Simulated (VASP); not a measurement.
# Cr (Fm-3m) in VASP: notebook

Cr is run at these levels: PBEsol; tasks: single point.

Everything below comes from runs of VASP 6.6.1. Logs are shortened: lines on timing, memory, paths and dates and some standing lists are left out, and cuts for length are marked.

### 1 The cell of the first run

The structure is cubic, space group Fm-3m (No. 225). Conventional cell: a = 3.578 Å, b = 3.578 Å, c = 3.578 Å, α = 90.00°, β = 90.00°, γ = 90.00°. Within 3.3 Å of Cr (site symmetry m-3m) lie 12 Cr at 2.53 Å.

### 2 Single point, PBEsol

File INCAR:

```
SYSTEM = Cr
ALGO = Normal ; EDIFF = 1E-6
ENCUT = 500 ; GGA = PS
GGA_COMPAT = .FALSE. ; ISIF = 2
ISMEAR = 0 ; LASPH = .TRUE.
LCHARG = .TRUE. ; LELF = .TRUE.
LREAL = .FALSE. ; LVHAR = .TRUE.
LWAVE = .FALSE. ; NBANDS = 12
NELM = 120 ; PREC = Accurate
SIGMA = 0.1
```

File KPOINTS:

```
k-points
0
G
  10 10 10
  0 0 0
```

File POSCAR:

```
Cr
1.0
    0.0000000000      1.7890535135      1.7890535135
    1.7890535135      0.0000000000      1.7890535135
    1.7890535135      1.7890535135      0.0000000000
Cr
1
Direct
    0.0000000000      0.0000000000      0.0000000000
```

Potentials or basis: VASP PAW PBE potentials, release 64 (Cr_pv).

The run is started by

```console
$ cat potpaw_PBE.64/Cr_pv/POTCAR > POTCAR
$ mpirun -np 1 vasp_std > vasp.out
```

OUTCAR:

```text
SYSTEM = Cr
   EDIFF = 1E-6
   ENCUT = 500
   GGA = PS
   ISIF = 2
   ISMEAR = 0
   LASPH = .TRUE.
   LREAL = .FALSE.
   NELM = 120
   PREC = Accurate

 ion  position               nearest neighbor table
   1  0.000  0.000  0.000-

  LATTYP: Found a face centered cubic cell.
 ALAT       =     3.5781070270

  Lattice vectors:

 A1 = (   0.0000000000,   1.7890535135,   1.7890535135)
 A2 = (   1.7890535135,   0.0000000000,   1.7890535135)
 A3 = (   1.7890535135,   1.7890535135,   0.0000000000)

Analysis of symmetry for initial positions (statically):
=====================================================================
 Subroutine PRICEL returns:
 Original cell was already a primitive cell.

 Routine SETGRP: Setting up the symmetry group for a
 face centered cubic supercell.

 Subroutine GETGRP returns: Found 48 space group operations
 (whereof 48 operations were pure point group operations)
 out of a pool of 48 trial point group operations.

The static configuration has the point symmetry O_h .

Analysis of symmetry for dynamics (positions and initial velocities):
=====================================================================
 Subroutine PRICEL returns:
 Original cell was already a primitive cell.

 Routine SETGRP: Setting up the symmetry group for a
 face centered cubic supercell.

 Subroutine GETGRP returns: Found 48 space group operations
 (whereof 48 operations were pure point group operations)
 out of a pool of 48 trial point group operations.

The dynamic configuration has the point symmetry O_h .

 Subroutine INISYM returns: Found 48 space group operations
 (whereof 48 operations are pure point group operations),
 and found     1 'primitive' translations

----------------------------------------------------------------------------------------

                                     Primitive cell

  volume of cell :      11.4525

  direct lattice vectors                    reciprocal lattice vectors
     0.000000000  1.789053514  1.789053514    -0.279477386  0.279477386  0.279477386
     1.789053514  0.000000000  1.789053514     0.279477386 -0.279477386  0.279477386
     1.789053514  1.789053514  0.000000000     0.279477386  0.279477386 -0.279477386

  length of vectors
     2.530103743  2.530103743  2.530103743     0.484069033  0.484069033  0.484069033

  position of ions in fractional coordinates (direct lattice)
     0.000000000  0.000000000  0.000000000

  ion indices of the primitive-cell ions
   primitive index   ion index
                 1           1

----------------------------------------------------------------------------------------

 KPOINTS: k-points

Automatic generation of k-mesh.
 Grid dimensions read from file:
 generate k-points for:   10   10   10

 Generating k-lattice:

  Cartesian coordinates                     Fractional coordinates (reciprocal lattice)
    -0.027947739  0.027947739  0.027947739     0.100000000  0.000000000  0.000000000
     0.027947739 -0.027947739  0.027947739     0.000000000  0.100000000  0.000000000
     0.027947739  0.027947739 -0.027947739     0.000000000  0.000000000  0.100000000

  Length of vectors
     0.048406903  0.048406903  0.048406903

  Shift w.r.t. Gamma in fractional coordinates (k-lattice)
     0.000000000  0.000000000  0.000000000

 Subroutine IBZKPT returns following result:
 ===========================================

 Found     47 irreducible k-points:

 Following reciprocal coordinates:
            Coordinates               Weight
  0.000000  0.000000  0.000000      1.000000
  0.100000  0.000000  0.000000      8.000000
  0.200000  0.000000  0.000000      8.000000
  0.300000  0.000000  0.000000      8.000000
  0.400000  0.000000  0.000000      8.000000
  0.500000  0.000000  0.000000      4.000000
[... 16 lines left out ...]
  0.300000  0.300000  0.000000      6.000000
  0.400000  0.300000  0.000000     24.000000
 [... further k-points ...]
   k-points           NKPTS =     47   k-points in BZ     NKDIM =     47   number of bands    NBANDS=     12
   number of dos      NEDOS =    301   number of ions     NIONS =      1
   total plane-waves  NPLWV =   5832
   dimension x,y,z NGX =    18 NGY =   18 NGZ =   18
   dimension x,y,z NGXF=    36 NGYF=   36 NGZF=   36
   ions per type =               1
   NGX,Y,Z   is equivalent  to a cutoff of  11.83, 11.83, 11.83 a.u.
   NGXF,Y,Z  is equivalent  to a cutoff of  23.65, 23.65, 23.65 a.u.
 SYSTEM =  Cr
   PREC   = accura    normal or accurate (medium, high low for compatibility)
   ISTART =      0    job   : 0-new  1-cont  2-samecut
   ICHARG =      2    charge: 1-file 2-atom 10-const
   ISPIN  =      1    spin polarized calculation?
   LNONCOLLINEAR =      F non collinear calculations
   LSORBIT =      F    spin-orbit coupling
   LASPH  =      T    aspherical Exc in radial PAW
   ENCUT  =  500.0 eV  36.75 Ry    6.06 a.u.   4.61  4.61  4.61*2*pi/ulx,y,z
   NELM   =    120;   NELMIN=  2; NELMDL= -5     # of ELM steps
   EDIFF  = 0.1E-05   stopping-criterion for ELM
   LREAL  =      F    real-space projection
   EDIFFG = 0.1E-04   stopping-criterion for IOM
   NSW    =      0    number of steps for IOM
   IBRION =     -1    ionic relax: 0-MD 1-quasi-New 2-CG
   NFREE  =      0    steps in history (QN), initial steepest desc. (CG)
   ISIF   =      2    stress and relaxation
   ISYM   =      2    0-nonsym 1-usesym 2-fastsym
   POTIM  = 0.5000    time-step for ionic-motion
   TEBEG  =    0.0;   TEEND  =   0.0 temperature during run
   PSTRESS=    0.0 pullay stress
   NELECT =      12.0000    total number of electrons
   NUPDOWN=      -1.0000    fix difference up-down
   EMIN   =  10.00;   EMAX   =-10.00  energy-range for DOS
   EFERMI =   0.00;   METHOD = LEGACY
   ISMEAR =     0;   SIGMA  =   0.10  broadening in eV -4-tet -1-fermi 0-gaus
   EFERMI_NEDOS =   21; number of points for ismear=-14 and -15
   IALGO  =     38    algorithm
   IMIX   =      4    mixing-type and parameters
     AMIX     =   0.40;   BMIX     =  1.00
     AMIX_MAG =   1.60;   BMIX_MAG =  1.00
  volume/ion in A,a.u.               =      11.45        77.29
  Fermi-wavevector in a.u.,A,eV,Ry     =   1.662782  3.142202 37.617975  2.764843
  Thomas-Fermi vector in A             =   2.749613
   LORBIT       =      0    0 simple, 1 ext, 2 COOP (PROOUT), +10 PAW based schemes
   GGA     = PS    functional components
   LHFCALC =     F    Hartree Fock is set to
   AEXX    =    0.0000 exact exchange contribution
   IVDW    =     0    specifies the selected vdW correction
   LEPSILON=     F    determine dielectric tensor
   LRPA    =     F    only Hartree local field effects (RPA)
 non-spin polarized calculation
 Gauss-broadening in eV      SIGMA  =   0.10
  energy-cutoff  :      500.00
  volume of cell :       11.45
 maximum number of plane-waves:       302
   NGX =  9   NGY =  9   NGZ =  9

 number of electron      12.0000006 magnetization

 Free energy of the ion-electron system (eV)
  ---------------------------------------------------
  ext. energy  EPLUGINS =         0.00000000
  ---------------------------------------------------
  free energy    TOTEN  =        -9.83345196 eV

  energy without entropy =       -9.82502276  energy(sigma->0) =       -9.82923736

 E-fermi :  10.6837     XC(G=0): -13.8697

 val. band max:       10.6625370022   @ k =   0.2000   0.1000   0.0000
 cond. band min:      10.7063866051   @ k =   0.4000   0.0000   0.0000
 fundamental gap:      0.0438496028
 Fermi energy:        10.6836945490

 k-point     1 :       0.0000    0.0000    0.0000
  band No.  band energies     occupation
      1     -31.4681      2.00000
      2     -31.4681      2.00000
      3     -31.4681      2.00000
      4       3.0381      2.00000
      5      10.2326      2.00000
      6      10.2326      2.00000
      7      10.2326      2.00000
      8      12.0633      0.00000
      9      12.0634      0.00000
     10      18.2307      0.00000
     11      30.7273      0.00000
     12      36.5189      0.00000

 k-point     2 :       0.1000    0.0000    0.0000
  band No.  band energies     occupation
      1     -31.5635      2.00000
      2     -31.4800      2.00000
      3     -31.4800      2.00000
      4       3.4528      2.00000
      5      10.0381      2.00000
      6      10.3652      1.99999
      7      10.3652      1.99999
      8      11.9933      0.00000
      9      11.9933      0.00000
     10      18.2306      0.00000
     11      30.8355      0.00000
     12      33.8567      0.00000

 k-point     3 :       0.2000    0.0000    0.0000
  band No.  band energies     occupation
      1     -31.8088      2.00000
      2     -31.5108      2.00000
      3     -31.5108      2.00000
      4       4.5726      2.00000
      5       9.6527      2.00000
      6      10.5548      1.93172
      7      10.5548      1.93172
      8      12.0100      0.00000
      9      12.0100      0.00000
     10      18.2304      0.00000
     11      28.9387      0.00000
     12      31.9156      0.00000
[... 286 lines left out ...]
 k-point    23 :       0.3000    0.3000    0.0000
  band No.  band energies     occupation
      1     -32.0717      2.00000
      2     -31.6890      2.00000
      3     -31.6890      2.00000
      4       6.3961      2.00000
      5       8.1431      2.00000
      6      11.0672      0.00000
      7      12.1735      0.00000
      8      12.1735      0.00000
      9      12.8548      0.00000
     10      18.2302      0.00000
     11      28.9684      0.00000
     12      29.7285      0.00000

 k-point    24 :       0.4000    0.3000    0.0000
  band No.  band energies     occupation
      1     -32.1953      2.00000
      2     -31.7571      2.00000
      3     -31.7264      2.00000
      4       6.7795      2.00000
      5       7.8855      2.00000
      6      11.0598      0.00000
      7      12.2978      0.00000
      8      13.2771      0.00000
      9      13.6270      0.00000
     10      18.2299      0.00000
     11      26.3053      0.00000
     12      27.6860      0.00000

 [... further k-points ...]
[... 5 lines left out ...]
  --------------------------------------------------------------------------------------
  -------------------------------------------------------------------------------------
  Total       -0.0400784     -0.0400784     -0.0400784      0.0000000      0.0000000      0.0000000
  in kB       -5.6068712     -5.6068712     -5.6068712      0.0000000      0.0000000      0.0000000
  external PRESSURE =      -5.6068712 kB  Pullay stress =       0.0000000 kB

 VOLUME and BASIS-vectors are now :
 -----------------------------------------------------------------------------
  energy-cutoff  :      500.00
  volume of cell :       11.45
      direct lattice vectors                 reciprocal lattice vectors
     0.000000000  1.789053514  1.789053514    -0.279477386  0.279477386  0.279477386
     1.789053514  0.000000000  1.789053514     0.279477386 -0.279477386  0.279477386
     1.789053514  1.789053514  0.000000000     0.279477386  0.279477386 -0.279477386

 POSITION                                       TOTAL-FORCE (eV/Angst)
 -----------------------------------------------------------------------------------
      0.00000      0.00000      0.00000         0.000000      0.000000      0.000000
 -----------------------------------------------------------------------------------
    total drift:                                0.000000     -0.000000     -0.000000

  FREE ENERGIE OF THE ION-ELECTRON SYSTEM (eV)
  ---------------------------------------------------
  free  energy   TOTEN  =        -9.8334519645 eV

  energy  without entropy=       -9.8250227632  energy(sigma->0) =       -9.82923736
```

Run time: 10 s. Hardware: 1 thread of Intel Xeon 8259CL, shared host; peak memory 0.12 GiB.

What came out:

```
Free energy            : -9.8335 eV
Pressure               : -0.6 GPa
Band gap on the k mesh : zero (band 6 reaches 13.30 eV, above the bottom of band 7 at 10.23 eV)
```

Caveat: the PAW data sets were made with another functional, which shifts forces and pressure a little; the run has no spin polarisation.

### 3 Single point, PBEsol

File INCAR:

```
PREC = Accurate ; ENCUT = 500
EDIFF = 1E-6 ; ISMEAR = 0
SIGMA = 0.1 ; LREAL = False
LASPH = True ; NELM = 120
ALGO = Normal ; ISIF = 2
LWAVE = False ; LCHARG = True
GGA = PS ; LELF = True
LVHAR = True ; NBANDS = 12
GGA_COMPAT = False
```

File KPOINTS:

```
regular mesh
0
Gamma
  20 20 20
```

POSCAR is that of step 2.

Potentials or basis: VASP PAW PBE potentials, release 64 (Cr_pv).

The run is started by

```console
$ cat potpaw_PBE.64/Cr_pv/POTCAR > POTCAR
$ mpirun -np 1 vasp_std > vasp.out
```

Run time: 37 s. Hardware: 1 thread of Intel Xeon 8259CL, shared host; peak memory 0.14 GiB.

It converged, with:

- Free energy: -9.8379 eV
- Pressure: -0.6 GPa
- Band gap on the k mesh: zero (band 6 reaches 13.31 eV, above the bottom of band 7 at 10.23 eV)

Levels at points of the mesh, in eV from the Fermi level:
```
           k point  band 3  band 4  band 5  band 6  band 7  band 8  band 9  band 10
(0.00, 0.00, 0.00)  -42.14   -7.64   -0.44   -0.44   -0.44    1.39    1.39     7.56
(0.50, 0.00, 0.00)  -42.26   -4.05   -0.59   -0.59    0.92    2.68    2.68     7.56
(0.50, 0.50, 0.00)  -42.48   -4.32   -3.43    2.63    3.03    3.03    3.88     7.56
```

Caveat: the PAW data sets were made with another functional, which shifts forces and pressure a little; the run has no spin polarisation.
